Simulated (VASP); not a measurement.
# TaN (P1) in VASP: relaxation of the atoms with r2SCAN

Aim: the relaxation of the atoms of TaN with r2SCAN.

Program: VASP 6.6.1. These are calculated values, not measurements. Logs are shortened: lines on timing, memory, paths and dates and some standing lists are left out, and cuts for length are marked.

**1. The cell of the first run**

The typed cell holds 2 atoms: a = 2.977 Å, b = 2.911 Å, c = 2.730 Å, α = 97.43°, β = 87.03°, γ = 121.34°.

**2. Relaxation of the atoms, r2SCAN**

POSCAR reads:

```
TaN
1.0
    2.9762900694     -0.0129209418      0.0741585831
   -1.4993348985      2.4883584253     -0.1843700940
    0.0728569417     -0.1670915586      2.7243245357
Ta N
1 1
Direct
    0.3264965707      0.6620768675      0.4996283511
    0.0068367626      0.0045897992      0.0003716489
```

INCAR.step1 reads:

```
SYSTEM = TaN
ALGO = Normal
EDIFF = 1E-4
ENCUT = 520
GGA = PE
ISMEAR = 0
KPAR = 4
LASPH = .True.
LCHARG = .False.
LREAL = .False.
LWAVE = .True.
NELM = 100
PREC = Accurate
SIGMA = 0.15
```

INCAR.step2 reads:

```
SYSTEM = TaN
ALGO = Normal
EDIFF = 1E-7
EDIFFG = -0.01
ENCUT = 520
IBRION = 2
ISIF = 2
ISMEAR = 0
ISTART = 1
KPAR = 4
LASPH = .True.
LCHARG = .False.
LMIXTAU = .True.
LREAL = .False.
LWAVE = .False.
METAGGA = R2SCAN
NELM = 100
NSW = 100
PREC = Accurate
SIGMA = 0.15
```

KPOINTS reads:

```
k-points
0
Gamma
  12 12 12
  0 0 0
```

Potentials or basis: VASP PAW PBE potentials, release 64 (Ta_pv, N).

On the command line:

```bash
cat potpaw_PBE.64/Ta_pv/POTCAR potpaw_PBE.64/N/POTCAR > POTCAR
cp INCAR.step1 INCAR
mpirun -np 4 vasp_std > vasp.out
cp INCAR.step2 INCAR
mpirun -np 4 vasp_std > vasp.out
```

OUTCAR:

```text
SYSTEM = TaN
   EDIFF = 1E-7
   EDIFFG = -0.01
   ENCUT = 520
   IBRION = 2
   ISIF = 2
   ISMEAR = 0
   ISTART = 1
   LASPH = .True.
   LREAL = .False.
   METAGGA = R2SCAN
   NELM = 100
   NSW = 100
   PREC = Accurate

 ion  position               nearest neighbor table
   1  0.326  0.662  0.500-   2 2.00   2 2.07   2 2.19   2 2.22   2 2.25   2 2.29
   2  0.007  0.005  0.000-   1 2.00   1 2.07   1 2.19   1 2.22   1 2.25   1 2.29

  LATTYP: Found a triclinic cell.
 ALAT       =     2.9110007080
 B/A-ratio  =     0.9909555242
 C/A-ratio  =     0.9379647554
 COS(alpha) =     0.0769734429
 COS(beta)  =     0.1292492693
 COS(gamma) =     0.4722533510

  Lattice vectors:

 A1 = (  -1.4993348985,   2.4883584253,  -0.1843700940)
 A2 = (   1.4769551709,   2.4754374835,  -0.1102115109)
 A3 = (  -0.0728569417,   0.1670915586,  -2.7243245357)

Analysis of symmetry for initial positions (statically):
=====================================================================
 Subroutine PRICEL returns:
 Original cell was already a primitive cell.

 Routine SETGRP: Setting up the symmetry group for a
 triclinic supercell.

 Subroutine GETGRP returns: Found  1 space group operations
 (whereof  1 operations were pure point group operations)
 out of a pool of  2 trial point group operations.

The static configuration has the point symmetry C_1 .

Analysis of symmetry for dynamics (positions and initial velocities):
=====================================================================
 Subroutine PRICEL returns:
 Original cell was already a primitive cell.

 Routine SETGRP: Setting up the symmetry group for a
 triclinic supercell.

 Subroutine GETGRP returns: Found  1 space group operations
 (whereof  1 operations were pure point group operations)
 out of a pool of  2 trial point group operations.

The dynamic configuration has the point symmetry C_1 .

 Subroutine INISYM returns: Found  1 space group operations
 (whereof  1 operations are pure point group operations),
 and found     1 'primitive' translations

----------------------------------------------------------------------------------------

                                     Primitive cell

  volume of cell :      20.0374

  direct lattice vectors                    reciprocal lattice vectors
     2.976290069 -0.012920942  0.074158583     0.336784740  0.203182200  0.003455141
    -1.499334898  2.488358425 -0.184370094     0.001138350  0.404392720  0.024772259
     0.072856942 -0.167091559  2.724324536    -0.009090547  0.021836686  0.368645887

  length of vectors
     2.977241848  2.911000708  2.730416067     0.393343241  0.405152357  0.369403937

  position of ions in fractional coordinates (direct lattice)
     0.326496571  0.662076867  0.499628351
     0.006836763  0.004589799  0.000371649

  ion indices of the primitive-cell ions
   primitive index   ion index
                 1           1
                 2           2

----------------------------------------------------------------------------------------

 KPOINTS: k-points

Automatic generation of k-mesh.
 Grid dimensions read from file:
 generate k-points for:   12   12   12

 Generating k-lattice:

  Cartesian coordinates                     Fractional coordinates (reciprocal lattice)
     0.028065395  0.016931850  0.000287928     0.083333333  0.000000000 -0.000000000
     0.000094862  0.033699393  0.002064355     0.000000000  0.083333333  0.000000000
    -0.000757546  0.001819724  0.030720491    -0.000000000  0.000000000  0.083333333

  Length of vectors
     0.032778603  0.033762696  0.030783661

  Shift w.r.t. Gamma in fractional coordinates (k-lattice)
     0.000000000  0.000000000  0.000000000

 Subroutine IBZKPT returns following result:
 ===========================================

 Found    868 irreducible k-points:

 Following reciprocal coordinates:
            Coordinates               Weight
  0.000000  0.000000  0.000000      1.000000
  0.083333 -0.000000  0.000000      2.000000
  0.166667 -0.000000  0.000000      2.000000
  0.250000  0.000000 -0.000000      2.000000
  0.333333 -0.000000  0.000000      2.000000
  0.416667 -0.000000  0.000000      2.000000
[... 16 lines left out ...]
  0.250000  0.166667 -0.000000      2.000000
  0.333333  0.166667  0.000000      2.000000
 [... further k-points ...]
   k-points           NKPTS =    868   k-points in BZ     NKDIM =    868   number of bands    NBANDS=     12
   number of dos      NEDOS =    301   number of ions     NIONS =      2
   total plane-waves  NPLWV =  11520
   dimension x,y,z NGX =    24 NGY =   24 NGZ =   20
   dimension x,y,z NGXF=    48 NGYF=   48 NGZF=   40
   ions per type =               1   1
   NGX,Y,Z   is equivalent  to a cutoff of  13.40, 13.71, 12.18 a.u.
   NGXF,Y,Z  is equivalent  to a cutoff of  26.80, 27.41, 24.35 a.u.
 SYSTEM =  TaN
   PREC   = accura    normal or accurate (medium, high low for compatibility)
   ISTART =      1    job   : 0-new  1-cont  2-samecut
   ICHARG =      0    charge: 1-file 2-atom 10-const
   ISPIN  =      1    spin polarized calculation?
   LNONCOLLINEAR =      F non collinear calculations
   LSORBIT =      F    spin-orbit coupling
   LASPH  =      T    aspherical Exc in radial PAW
   ENCUT  =  520.0 eV  38.22 Ry    6.18 a.u.   5.54  5.41  5.08*2*pi/ulx,y,z
   NELM   =    100;   NELMIN=  2; NELMDL=  0     # of ELM steps
   EDIFF  = 0.1E-06   stopping-criterion for ELM
   LREAL  =      F    real-space projection
   EDIFFG = -.1E-01   stopping-criterion for IOM
   NSW    =    100    number of steps for IOM
   IBRION =      2    ionic relax: 0-MD 1-quasi-New 2-CG
   NFREE  =      1    steps in history (QN), initial steepest desc. (CG)
   ISIF   =      2    stress and relaxation
   ISYM   =      2    0-nonsym 1-usesym 2-fastsym
   POTIM  = 0.5000    time-step for ionic-motion
   TEBEG  =    0.0;   TEEND  =   0.0 temperature during run
   PSTRESS=    0.0 pullay stress
   NELECT =      16.0000    total number of electrons
   NUPDOWN=      -1.0000    fix difference up-down
   EMIN   =  10.00;   EMAX   =-10.00  energy-range for DOS
   EFERMI =   0.00;   METHOD = LEGACY
   ISMEAR =     0;   SIGMA  =   0.15  broadening in eV -4-tet -1-fermi 0-gaus
   EFERMI_NEDOS =   21; number of points for ismear=-14 and -15
   IALGO  =     38    algorithm
   IMIX   =      4    mixing-type and parameters
     AMIX     =   0.40;   BMIX     =  1.00
     AMIX_MAG =   1.60;   BMIX_MAG =  1.00
  volume/ion in A,a.u.               =      10.02        67.61
  Fermi-wavevector in a.u.,A,eV,Ry     =   1.518802  2.870119 31.385355  2.306758
  Thomas-Fermi vector in A             =   2.627873
   LORBIT       =      0    0 simple, 1 ext, 2 COOP (PROOUT), +10 PAW based schemes
   METAGGA = R2SCAN    functional components
   LHFCALC =     F    Hartree Fock is set to
   AEXX    =    0.0000 exact exchange contribution
   IVDW    =     0    specifies the selected vdW correction
   LEPSILON=     F    determine dielectric tensor
   LRPA    =     F    only Hartree local field effects (RPA)
 conjugate gradient relaxation of ions
 non-spin polarized calculation
 Gauss-broadening in eV      SIGMA  =   0.15
  energy-cutoff  :      520.00
  volume of cell :       20.04
 maximum number of plane-waves:       554
 NGX is ok and might be reduce to    24

--------------------------------------- Ionic step        1  -------------------------------------------

 number of electron      16.0000002 magnetization

 Free energy of the ion-electron system (eV)
  ---------------------------------------------------
  ext. energy  EPLUGINS =         0.00000000
  ---------------------------------------------------
  free energy    TOTEN  =       -59.71638496 eV

  energy without entropy =      -59.71478709  energy(sigma->0) =      -59.71558603

------------------------ aborting loop because EDIFF is reached ----------------------------------------

  FORCE on cell =-STRESS in cart. coord.  units (eV):
  Direction    XX          YY          ZZ          XY          YZ          ZX
  --------------------------------------------------------------------------------------
  -------------------------------------------------------------------------------------
  Total        1.7744103      5.2465584      8.9900330     -0.2129066      5.3140922     -2.0258128
  in kB      141.8807095    419.5114416    718.8372655    -17.0238786    424.9113980   -161.9826941
  external PRESSURE =     426.7431389 kB  Pullay stress =       0.0000000 kB
[... 273 lines left out ...]
  energy  without entropy=      -59.7697946976  energy(sigma->0) =      -59.77061300

--------------------------------------- Ionic step        9  -------------------------------------------

 number of electron      16.0000002 magnetization

 Free energy of the ion-electron system (eV)
  ---------------------------------------------------
  ext. energy  EPLUGINS =         0.00000000
  ---------------------------------------------------
  free energy    TOTEN  =       -59.77143801 eV

  energy without entropy =      -59.76980612  energy(sigma->0) =      -59.77062207

 E-fermi :   9.1834     XC(G=0): -14.7872

 val. band max:        9.1629723070   @ k =   0.1667   0.4167   0.5000
 cond. band min:       9.1893972866   @ k =   0.0833   0.5000   0.4167
 fundamental gap:      0.0264249797
 Fermi energy:         9.1833540742

 k-point     1 :       0.0000    0.0000    0.0000
  band No.  band energies     occupation
      1     -26.7324      2.00000
      2     -26.6930      2.00000
      3     -26.6130      2.00000
      4     -10.4129      2.00000
      5       3.1070      2.00000
      6       3.5338      2.00000
      7       4.5080      2.00000
      8       6.1273      2.00000
      9      10.8002      0.00000
     10      12.4381      0.00000
     11      13.3224      0.00000
     12      14.6904      0.00000
[... 331 lines left out ...]
 k-point    24 :       0.3333    0.1667    0.0000
  band No.  band energies     occupation
      1     -27.7731      2.00000
      2     -27.0785      2.00000
      3     -26.5639      2.00000
      4      -7.8493      2.00000
      5       0.1739      2.00000
      6       3.5058      2.00000
      7       4.0377      2.00000
      8       6.9423      2.00000
      9      10.4944      0.00000
     10      12.1293      0.00000
     11      14.4376      0.00000
     12      16.3723      0.00000

 [... further k-points ...]

------------------------ aborting loop because EDIFF is reached ----------------------------------------

  FORCE on cell =-STRESS in cart. coord.  units (eV):
  Direction    XX          YY          ZZ          XY          YZ          ZX
  --------------------------------------------------------------------------------------
  -------------------------------------------------------------------------------------
  Total        2.1330379      4.5465033      8.6787699      0.0649227      4.6368743     -1.8140520
  in kB      170.5563435    363.5354832    693.9488750      5.1911773    370.7614932   -145.0504360
  external PRESSURE =     409.3469006 kB  Pullay stress =       0.0000000 kB
[... 17 lines left out ...]
  FREE ENERGIE OF THE ION-ELECTRON SYSTEM (eV)
  ---------------------------------------------------
  free  energy   TOTEN  =       -59.7714380103 eV

  energy  without entropy=      -59.7698061203  energy(sigma->0) =      -59.77062207

 reached required accuracy - stopping structural energy minimisation
```

Run time: 4.8 min. Hardware: 4 MPI ranks of Intel Xeon 6975P-C (Granite Rapids), shared host; peak memory 0.36 GiB.

Results:

* Free energy: -59.7714 eV
* Energy gained by relaxing: 27.5 meV/atom
* Ionic steps: 9
* Pressure after relaxing: 40.9 GPa
* Largest force after relaxing: 0.008 eV/Å
* Band gap on the k mesh: zero (bands 8 and 9 overlap by 0.56 eV)

Forces in eV/Å, atoms in the order of the input:
```
Ta   0.006  0.001 -0.004
N   -0.006 -0.001  0.004
```

Step by step:
```
step  energy change (eV)  largest force (eV/Å)  pressure (GPa)
   1              0.0000                1.5262           42.67
   2              0.0222                1.9763           41.86
   3             -0.0503                0.4646           41.09
   4             -0.0504                0.4531           41.08
   5             -0.0549                0.0536           40.98
   6             -0.0550                0.0262           40.96
   7             -0.0550                0.0273           40.95
   8             -0.0550                0.0206           40.92
   9             -0.0551                0.0076           40.93
```

Final structure:
```
Ta N
1.0
     2.97629   -0.01292    0.07416
    -1.49933    2.48836   -0.18437
     0.07286   -0.16709    2.72432
Ta N
1 1
Direct
  0.34034 0.67355 0.50170
  0.99300 0.99312 0.99830
```

Levels at points of the mesh, in eV from the Fermi level:
```csv
k point,band 6,band 7,band 8,band 9,band 10,band 11
"(0.00, 0.00, 0.00)",-5.65,-4.68,-3.06,1.62,3.25,4.14
"(0.50, 0.00, 0.00)",-5.66,-4.03,-3.76,2.08,4.61,5.50
"(0.00, 0.50, 0.00)",-5.76,-4.21,-3.52,2.96,4.35,5.40
"(0.50, 0.50, 0.00)",-5.77,-4.08,-3.53,2.87,4.36,5.59
"(0.00, 0.00, 0.50)",-5.16,-4.61,-0.61,0.10,2.20,3.59
"(0.50, 0.00, 0.50)",-6.65,-6.59,-0.39,4.70,5.33,6.79
"(0.00, 0.50, 0.50)",-7.34,-7.04,0.27,4.85,5.42,6.88
"(0.50, 0.50, 0.50)",-6.84,-6.71,-0.31,4.76,5.26,6.70
```

Caveat: the PAW data sets were made with another functional, which shifts forces and pressure a little; spin-orbit coupling is left out, which moves the levels of the heavy elements.

The gap in the log of VASP goes by the Fermi energy; the results here count the filled bands.